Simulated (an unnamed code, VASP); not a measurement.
# SiSn2Ge3: VASP beside the unnamed code

File INCAR:

```
SYSTEM = SiSn2Ge3
  PREC = Accurate
  ENCUT = 600
  EDIFF = 1E-6
  ISMEAR = 0
  SIGMA = 0.1
  LREAL = .FALSE.
  LASPH = .TRUE.
  NELM = 60
  ALGO = Normal
  ISIF = 3
  LWAVE = .FALSE.
  LCHARG = .FALSE.
  GGA = PE
  IBRION = 2
  NSW = 90
  EDIFFG = -0.04
```

Contents of KPOINTS:

```
Automatic mesh
0
G
  6 6 2
  0 0 0
```

POSCAR

```
SiSn2Ge3
1.0
    4.7300338800      0.0000000000      0.0000000000
   -2.3650169400      4.0963295000      0.0000000000
    0.0000000000      0.0000000000      7.5896836200
Si Sn Ge
1 2 3
Direct
    0.0000000000      0.0000000000      0.0000000000
    0.3333333300      0.6666666700      0.2557500000
    0.6666666700      0.3333333300      0.7442500000
    0.3333333300      0.6666666700      0.6460000300
    0.6666666700      0.3333333300      0.3539999700
    0.0000000000      0.0000000000      0.5000000000
```

Input for the unnamed code:

```yaml
crystal:
  lattice:
    - [4.73003388, 0.0, 0.0]
    - [-2.36501694, 4.0963295, 0.0]
    - [0.0, 0.0, 7.58968362]
  atoms:
    - { symbol: Si, position: [0.0, 0.0, 0.0] }
    - { symbol: Sn, position: [0.33333333, 0.66666667, 0.25575] }
    - { symbol: Sn, position: [0.66666667, 0.33333333, 0.74425] }
    - { symbol: Ge, position: [0.33333333, 0.66666667, 0.64600003] }
    - { symbol: Ge, position: [0.66666667, 0.33333333, 0.35399997] }
    - { symbol: Ge, position: [0.0, 0.0, 0.5] }
basis:
  ecutwfc: 420
kpoints:
  mp_grid: { grid: [6, 6, 2] }
hamiltonian:
  xc: pbe
scf:
  occupations: { method: gaussian, width: 0.1 }
  lower_state_search: "off"
output:
  forces: true
  stress: true
  eigenvalues: true
relax:
  adjacent_minimum: "off"
  f_tol: 0.04
  max_steps: 70
  cell: { stress_tol: 0.4 }
```

Change from the starting cell: species swapped into the Li3LaBi2 type (P-3m1, No. 164).

Alike in both runs: task relaxation of cell and atoms; functional PBE; k mesh 6 × 6 × 2; occupations gaussian, width 0.1 eV; no spin polarisation.

|  | VASP | unnamed code |
| --- | --- | --- |
| version | VASP 6.6.1 | unnamed code |
| potentials or method | VASP PAW PBE potentials, release 64 (Si, Sn_d, Ge_d) | scalar-relativistic, plane waves, PAW |
| plane-wave cutoff (eV) | 600 | 420 |
| valence electrons in the cell | 74 | 74 |

|  | VASP | unnamed code | unnamed code less VASP |
| --- | --- | --- | --- |
| gap on the k mesh at the Fermi level, each at its own relaxed structure (eV) | none | none | - |
| relaxed volume (Å³/atom) | 21.70 | 21.66 | -0.039 |
| relaxed length of the cell vector where the two differ most in proportion (Å) | 4.818 | 4.810 | -0.0080 |

A gap of «none» marks a metal or a gap that the smearing closes.

The k mesh is coarse, so the values compare programs but aren't converged.

How long it took:

- unnamed code: 104 s of wall time on 1 thread of an Intel Xeon at 2.5 GHz (Skylake/Cascade Lake), started by `dft run input.yaml --threads 1 --pin off --max-ram 2560MiB --backend cpu --events-out ev --progress --plain --runs-dir out`.

Each time is that of a single run on a shared host, so it is rough. The unnamed code's time covers its whole relaxation, of 7 steps. The unnamed code was a development build. These times show the scale of the cost.
